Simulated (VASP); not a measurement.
# CsFeO (P1) in VASP: single point with PBE+U

Aim: the single point of CsFeO with PBE+U.

Everything below comes from runs of VASP 6.6.1. Logs are shortened: lines on timing, memory, paths and dates and some standing lists are left out, and cuts for length are marked.

**1. The cell of the first run**

The typed cell holds 6 atoms: a = 5.918 Å, b = 5.600 Å, c = 5.060 Å, α = 91.97°, β = 91.18°, γ = 59.63°.

**2. Single point, PBE+U, collinear spin, ferromagnetic start**

INCAR reads:

```
ALGO = Normal
EDIFF = 1E-7
ENCUT = 520
GGA = PE
ISIF = 2
ISMEAR = -1
ISPIN = 2
LASPH = True
LCHARG = False
LDAU = True
LDAUJ = 0 0.72 0
LDAUL = -1 2 -1
LDAUPRINT = 1
LDAUTYPE = 1
LDAUU = 0 5.88 0
LMAXMIX = 4
LORBIT = 11
LREAL = False
LWAVE = False
MAGMOM = 0 0 4 4 0 0
NBANDS = 36
NELM = 150
PREC = Accurate
SIGMA = 0.1239
```

KPOINTS reads:

```
Automatic mesh
0
Gamma
  4 4 4
  0.5 0 0.5
```

POSCAR reads:

```
CsFeO
1.0
    5.9175390000      0.0764100000      0.0611390000
    2.8924620000     -4.7938010000      0.0983440000
   -0.0527130000      0.0673380000     -5.0588810000
O Fe Cs
2 2 2
Direct
    0.8715440000      0.2465850000      0.7605320000
    0.1205270000      0.7435870000      0.2472630000
    0.0044530000      0.9933870000      0.9921090000
    0.9926540000      0.0054930000      0.5039510000
    0.3255280000      0.3448890000      0.7447380000
    0.6620940000      0.6665660000      0.2466760000
```

Potentials or basis: VASP PAW PBE potentials, release 64 (O, Fe, Cs_sv).

Run with:

```console
$ cat potpaw_PBE.64/O/POTCAR potpaw_PBE.64/Fe/POTCAR potpaw_PBE.64/Cs_sv/POTCAR > POTCAR
$ mpirun -np 1 vasp_std > vasp.out
```

OUTCAR:

```text
EDIFF = 1E-7
   ENCUT = 520
   GGA = PE
   ISIF = 2
   ISMEAR = -1
   ISPIN = 2
   LASPH = True
   LORBIT = 11
   LREAL = False
   NELM = 150
   PREC = Accurate

 ion  position               nearest neighbor table
   1  0.872  0.247  0.761-   3 1.72   4 1.72
   2  0.121  0.744  0.247-   4 1.79   3 1.79
   3  0.004  0.993  0.992-   1 1.72   2 1.79   4 2.47   4 2.59
   4  0.993  0.005  0.504-   1 1.72   2 1.79   3 2.47   3 2.59
   5  0.326  0.345  0.745-
   6  0.662  0.667  0.247-

  LATTYP: Found a triclinic cell.
 ALAT       =     5.5996907050
 B/A-ratio  =     1.0238710435
 C/A-ratio  =     0.9035505727
 COS(alpha) =     0.0122965549
 COS(beta)  =     0.0343349744
 COS(gamma) =     0.4547746019

  Lattice vectors:

 A1 = (  -2.8924620000,   4.7938010000,  -0.0983440000)
 A2 = (   3.0250770000,   4.8702110000,  -0.0372050000)
 A3 = (  -0.0527130000,   0.0673380000,  -5.0588810000)

Analysis of symmetry for initial positions (statically):
=====================================================================
 Subroutine PRICEL returns:
 Original cell was already a primitive cell.

 Routine SETGRP: Setting up the symmetry group for a
 triclinic supercell.

 Subroutine GETGRP returns: Found  1 space group operations
 (whereof  1 operations were pure point group operations)
 out of a pool of  2 trial point group operations.

The static configuration has the point symmetry C_1 .

Analysis of symmetry for dynamics (positions and initial velocities):
=====================================================================
 Subroutine PRICEL returns:
 Original cell was already a primitive cell.

 Routine SETGRP: Setting up the symmetry group for a
 triclinic supercell.

 Subroutine GETGRP returns: Found  1 space group operations
 (whereof  1 operations were pure point group operations)
 out of a pool of  2 trial point group operations.

The dynamic configuration has the point symmetry C_1 .

Analysis of structural, dynamic, and magnetic symmetry:
=====================================================================
 Subroutine PRICEL returns:
 Original cell was already a primitive cell.

 Routine SETGRP: Setting up the symmetry group for a
 triclinic supercell.

 Subroutine GETGRP returns: Found  1 space group operations
 (whereof  1 operations were pure point group operations)
 out of a pool of  2 trial point group operations.

The overall configuration has the point symmetry C_1 .

 Subroutine INISYM returns: Found  1 space group operations
 (whereof  1 operations are pure point group operations),
 and found     1 'primitive' translations

----------------------------------------------------------------------------------------

                                     Primitive cell

  volume of cell :     144.5828

  direct lattice vectors                    reciprocal lattice vectors
     5.917539000  0.076410000  0.061139000     0.167686955  0.101169979 -0.000400622
     2.892462000 -4.793801000  0.098344000     0.002702023 -0.207029511 -0.002783893
    -0.052713000  0.067338000 -5.058881000     0.002079104 -0.002801940 -0.197731133

  length of vectors
     5.918348104  5.599690705  5.059603743     0.195842896  0.207065858  0.197761914

  position of ions in fractional coordinates (direct lattice)
     0.871544000  0.246585000  0.760532000
     0.120527000  0.743587000  0.247263000
     0.004453000  0.993387000  0.992109000
     0.992654000  0.005493000  0.503951000
     0.325528000  0.344889000  0.744738000
     0.662094000  0.666566000  0.246676000

  ion indices of the primitive-cell ions
   primitive index   ion index
                 1           1
                 2           2
                 3           3
[... 98 lines left out ...]
  Thomas-Fermi vector in A             =   2.254230
   LORBIT       =     11    0 simple, 1 ext, 2 COOP (PROOUT), +10 PAW based schemes
 LDA+U is selected, type is set to LDAUTYPE =  1
   angular momentum for each species LDAUL =    -1    2   -1
   U (eV)           for each species LDAUU =   0.0  5.9  0.0
   J (eV)           for each species LDAUJ =   0.0  0.7  0.0
   GGA     = PE    functional components
   LHFCALC =     F    Hartree Fock is set to
   AEXX    =    0.0000 exact exchange contribution
   IVDW    =     0    specifies the selected vdW correction
   LEPSILON=     F    determine dielectric tensor
   LRPA    =     F    only Hartree local field effects (RPA)
 spin polarized calculation
  energy-cutoff  :      520.00
  volume of cell :      144.58
 maximum number of plane-waves:      3919
 NGX is ok and might be reduce to    48
   NGX = 21   NGY = 21   NGZ = 19

atom =   3  type =  2  l = 2

 onsite density matrix

spin component  1

  0.9574 -0.0002  0.0003 -0.0375 -0.0004
 -0.0002  0.8395  0.0343  0.0001 -0.0500
  0.0003  0.0343  0.9755  0.0002  0.0362
 -0.0375  0.0001  0.0002  0.9675 -0.0003
 -0.0004 -0.0500  0.0362 -0.0003  0.9352

spin component  2

  0.5341 -0.0071 -0.0054  0.4123  0.0088
 -0.0071  0.5570 -0.1735 -0.0051  0.2580
 -0.0054 -0.1735  0.1239 -0.0045 -0.0531
  0.4123 -0.0051 -0.0045  0.4473  0.0086
  0.0088  0.2580 -0.0531  0.0086  0.1353

 occupancies and eigenvectors

  o =  0.0031  v =  0.0000  0.0000  0.0000  0.0000  0.0000  0.0145  0.4826  0.3397  0.0112 -0.8071      0.0000  0.0000  0.0000  0.0000  0.0000  0.0000  0.0000  0.0000  0.0000  0.0000
  o =  0.0761  v =  0.0000  0.0000  0.0000  0.0000  0.0000 -0.6641 -0.0120 -0.1101  0.7373 -0.0552      0.0000  0.0000  0.0000  0.0000  0.0000  0.0000  0.0000  0.0000  0.0000  0.0000
  o =  0.0804  v =  0.0000  0.0000  0.0000  0.0000  0.0000 -0.0812  0.0915  0.8900  0.0933  0.4292      0.0000  0.0000  0.0000  0.0000  0.0000  0.0000  0.0000  0.0000  0.0000  0.0000
  o =  0.7324  v =  0.0000  0.0000  0.0000  0.0000  0.0000  0.0018  0.8709 -0.2834  0.0035  0.4016      0.0000  0.0000  0.0000  0.0000  0.0000  0.0000  0.0000  0.0000  0.0000  0.0000
  o =  0.8056  v =  0.0031  0.8728 -0.2637  0.0015  0.4108  0.0000  0.0000  0.0000  0.0000  0.0000      0.0000  0.0000  0.0000  0.0000  0.0000  0.0000  0.0000  0.0000  0.0000  0.0000
  o =  0.9056  v =  0.0000  0.0000  0.0000  0.0000  0.0000 -0.7431  0.0123  0.0070 -0.6689 -0.0124      0.0000  0.0000  0.0000  0.0000  0.0000  0.0000  0.0000  0.0000  0.0000  0.0000
  o =  0.9246  v =  0.7526 -0.0123 -0.0078  0.6582  0.0131  0.0000  0.0000  0.0000  0.0000  0.0000      0.0000  0.0000  0.0000  0.0000  0.0000  0.0000  0.0000  0.0000  0.0000  0.0000
  o =  0.9477  v =  0.0150  0.4866  0.4061  0.0121 -0.7732  0.0000  0.0000  0.0000  0.0000  0.0000      0.0000  0.0000  0.0000  0.0000  0.0000  0.0000  0.0000  0.0000  0.0000  0.0000
  o =  0.9969  v =  0.0046 -0.0370 -0.8749 -0.0067 -0.4828  0.0000  0.0000  0.0000  0.0000  0.0000      0.0000  0.0000  0.0000  0.0000  0.0000  0.0000  0.0000  0.0000  0.0000  0.0000
  o =  1.0003  v =  0.6583 -0.0009  0.0070 -0.7527  0.0041  0.0000  0.0000  0.0000  0.0000  0.0000      0.0000  0.0000  0.0000  0.0000  0.0000  0.0000  0.0000  0.0000  0.0000  0.0000

atom =   4  type =  2  l = 2

 onsite density matrix

spin component  1

  0.9546 -0.0025 -0.0018  0.0368  0.0010
 -0.0025  0.8387 -0.0413 -0.0033  0.0457
 -0.0018 -0.0413  0.9725 -0.0010  0.0371
  0.0368 -0.0033 -0.0010  0.9698  0.0027
  0.0010  0.0457  0.0371  0.0027  0.9380

spin component  2

  0.5586  0.0134  0.0103 -0.4090  0.0069
  0.0134  0.5542  0.1956  0.0100 -0.2421
  0.0103  0.1956  0.1409 -0.0014 -0.0596
 -0.4090  0.0100 -0.0014  0.4232 -0.0135
  0.0069 -0.2421 -0.0596 -0.0135  0.1197

 occupancies and eigenvectors

  o =  0.0030  v =  0.0000  0.0000  0.0000  0.0000  0.0000  0.0194 -0.4735  0.3149  0.0048 -0.8223      0.0000  0.0000  0.0000  0.0000  0.0000  0.0000  0.0000  0.0000  0.0000  0.0000
  o =  0.0759  v =  0.0000  0.0000  0.0000  0.0000  0.0000  0.6464 -0.0144 -0.0254  0.7622  0.0183      0.0000  0.0000  0.0000  0.0000  0.0000  0.0000  0.0000  0.0000  0.0000  0.0000
  o =  0.0795  v =  0.0000  0.0000  0.0000  0.0000  0.0000 -0.0040 -0.1495  0.8913  0.0201  0.4275      0.0000  0.0000  0.0000  0.0000  0.0000  0.0000  0.0000  0.0000  0.0000  0.0000
  o =  0.7325  v =  0.0000  0.0000  0.0000  0.0000  0.0000  0.0142  0.8679  0.3249  0.0242 -0.3748      0.0000  0.0000  0.0000  0.0000  0.0000  0.0000  0.0000  0.0000  0.0000  0.0000
  o =  0.8044  v = -0.0153 -0.8736 -0.2995 -0.0219  0.3826  0.0000  0.0000  0.0000  0.0000  0.0000      0.0000  0.0000  0.0000  0.0000  0.0000  0.0000  0.0000  0.0000  0.0000  0.0000
  o =  0.9057  v =  0.0000  0.0000  0.0000  0.0000  0.0000 -0.7626 -0.0073 -0.0122  0.6466 -0.0147      0.0000  0.0000  0.0000  0.0000  0.0000  0.0000  0.0000  0.0000  0.0000  0.0000
  o =  0.9246  v =  0.7748  0.0088  0.0072 -0.6317  0.0205  0.0000  0.0000  0.0000  0.0000  0.0000      0.0000  0.0000  0.0000  0.0000  0.0000  0.0000  0.0000  0.0000  0.0000  0.0000
  o =  0.9475  v =  0.0248 -0.4780  0.3849  0.0026 -0.7891  0.0000  0.0000  0.0000  0.0000  0.0000      0.0000  0.0000  0.0000  0.0000  0.0000  0.0000  0.0000  0.0000  0.0000  0.0000
  o =  0.9971  v =  0.0054  0.0894 -0.8727 -0.0176 -0.4797  0.0000  0.0000  0.0000  0.0000  0.0000      0.0000  0.0000  0.0000  0.0000  0.0000  0.0000  0.0000  0.0000  0.0000  0.0000
  o =  1.0000  v =  0.6315 -0.0139 -0.0238  0.7747  0.0192  0.0000  0.0000  0.0000  0.0000  0.0000      0.0000  0.0000  0.0000  0.0000  0.0000  0.0000  0.0000  0.0000  0.0000  0.0000

 number of electron      46.0000006 magnetization       6.0013362

 Free energy of the ion-electron system (eV)
  ---------------------------------------------------
  ext. energy  EPLUGINS =         0.00000000
  ---------------------------------------------------
  free energy    TOTEN  =       -28.13990364 eV

  energy without entropy =      -28.13749415  energy(sigma->0) =      -28.13869890

 E-fermi :   3.3619     XC(G=0):  -8.8502

 val. band max:        2.7668649656   @ k =  -0.1250  -0.0000   0.1250
 cond. band min:       3.9903770331   @ k =   0.1250  -0.0000   0.1250
 fundamental gap:      1.2235120675
 Fermi energy:         3.3619423056

 spin component 1

 k-point     1 :       0.1250   -0.0000    0.1250
  band No.  band energies     occupation
      1     -19.5577      1.00000
      2     -19.3574      1.00000
      3     -16.5246      1.00000
      4     -15.4947      1.00000
      5      -6.8470      1.00000
      6      -6.7839      1.00000
[... 1817 lines left out ...]
     34       8.6117      0.00000
     35       8.7693      0.00000

 [... further k-points ...]

 [bands above 35 left out]

------------------------ aborting loop because EDIFF is reached ----------------------------------------

  FORCE on cell =-STRESS in cart. coord.  units (eV):
  Direction    XX          YY          ZZ          XY          YZ          ZX
  --------------------------------------------------------------------------------------
  -------------------------------------------------------------------------------------
  Total        3.9468168      9.6065468     12.3222807     -0.0901862      0.1209347     -0.0539047
  in kB       43.7361923    106.4538340    136.5479243     -0.9993874      1.3401244     -0.5973384
  external PRESSURE =      95.5793169 kB  Pullay stress =       0.0000000 kB

 VOLUME and BASIS-vectors are now :
 -----------------------------------------------------------------------------
  energy-cutoff  :      520.00
  volume of cell :      144.58
      direct lattice vectors                 reciprocal lattice vectors
     5.917539000  0.076410000  0.061139000     0.167686955  0.101169979 -0.000400622
     2.892462000 -4.793801000  0.098344000     0.002702023 -0.207029511 -0.002783893
    -0.052713000  0.067338000 -5.058881000     0.002079104 -0.002801940 -0.197731133

 POSITION                                       TOTAL-FORCE (eV/Angst)
 -----------------------------------------------------------------------------------
      5.83054     -1.06427     -3.76991        -0.019681     -3.379398      0.066747
      2.85099     -3.53875     -1.17038         0.121030      1.257759      0.125307
      2.84739     -4.69495     -4.92100        -0.072350      1.036034     -1.789507
      5.86339      0.08345     -2.48820        -0.012864      0.965245      1.579351
      2.88465     -1.57831     -3.71372         0.014996      0.072360      0.032502
      5.83298     -3.12818     -1.14187        -0.031131      0.048001     -0.014400
 -----------------------------------------------------------------------------------
    total drift:                                0.000508     -0.000317     -0.000928

  FREE ENERGIE OF THE ION-ELECTRON SYSTEM (eV)
  ---------------------------------------------------
  free  energy   TOTEN  =       -28.1399036446 eV

  energy  without entropy=      -28.1374941470  energy(sigma->0) =      -28.13869890

 total charge

# of ion       s       p       d       tot
------------------------------------------
    1        1.566   3.506   0.000   5.072
    2        1.562   3.469   0.000   5.031
    3        0.546   0.534   6.437   7.517
    4        0.547   0.534   6.434   7.515
    5        1.839   4.691   0.063   6.593
    6        1.839   4.691   0.061   6.591
--------------------------------------------------
tot          7.900  17.424  12.995  38.319

 magnetization (x)

# of ion       s       p       d       tot
------------------------------------------
    1       -0.000   0.066   0.000   0.065
    2        0.000   0.063   0.000   0.063
    3        0.021   0.021   2.872   2.913
    4        0.021   0.020   2.872   2.913
    5       -0.001   0.002  -0.002  -0.001
    6       -0.001   0.001  -0.003  -0.002
--------------------------------------------------
tot          0.039   0.172   5.739   5.951
```

Wall time 14 min (1 thread of Intel Xeon Platinum 8259CL at 2.50GHz (Skylake/Cascade Lake), shared host); peak memory 0.49 GiB.

What came out:

| Quantity | Value |
| --- | --- |
| Free energy | -28.1399 eV |
| Pressure | 9.6 GPa |
| Largest force | 3.380 eV/Å |
| Band gap on the k mesh | 1.22 eV |
| Net moment | 6.00 μB per cell |
| Site moments | O +0.07, +0.06; Fe +2.91; Cs -0.00 μB |
| Valence electrons inside the program's atomic spheres | O 5.07, 5.03; Fe 7.52, 7.51; Cs 6.59 |

Forces in eV/Å, atoms in the order of the input:
```
O   -0.020 -3.379  0.067
O    0.121  1.258  0.125
Fe  -0.072  1.036 -1.790
Fe  -0.013  0.965  1.579
Cs   0.015  0.072  0.033
Cs  -0.031  0.048 -0.014
```

Stress tensor (GPa, compression positive):
```
 4.37 -0.10 -0.06
-0.10 10.65  0.13
-0.06  0.13 13.65
```

Levels at points of the mesh, in eV from the valence-band top:
Spin up:
```
           k point  band 22  band 23  band 24  band 25  band 26  band 27  band 28  band 29  band 30  band 31
(0.12, 0.00, 0.12)    -3.06    -2.33    -2.26    -1.11    -0.41     1.22     1.57     2.30     3.57     4.09
```
Spin down:
| k point | band 17 | band 18 | band 19 | band 20 | band 21 | band 22 | band 23 | band 24 |
| --- | --- | --- | --- | --- | --- | --- | --- | --- |
| (0.12, 0.00, 0.12) | -2.41 | -2.28 | -1.47 | 0.00 | 1.23 | 1.69 | 2.29 | 3.25 |

Eigenvalues of the final occupation matrices:
| site | spin | trace | eigenvalues |
| --- | --- | --- | --- |
| site 3 d | 1 | 4.68 | 0.81 0.92 0.95 1.00 1.00 |
| site 3 d | 2 | 1.80 | 0.00 0.08 0.08 0.73 0.91 |
| site 4 d | 1 | 4.67 | 0.80 0.92 0.95 1.00 1.00 |
| site 4 d | 2 | 1.80 | 0.00 0.08 0.08 0.73 0.91 |

Caveat: the stress differs along the axes, from 4 to 14 GPa; spin-orbit coupling is left out, which moves the levels of the heavy elements; a shifted mesh leaves out Γ, where band edges can lie; the run started ferromagnetic, and an antiferromagnetic order may lie lower in energy; forces of over 1 eV/Å act on the atoms, so gaps and moduli don't describe the material at rest. The state reached can hang on the start; a lower one may exist.
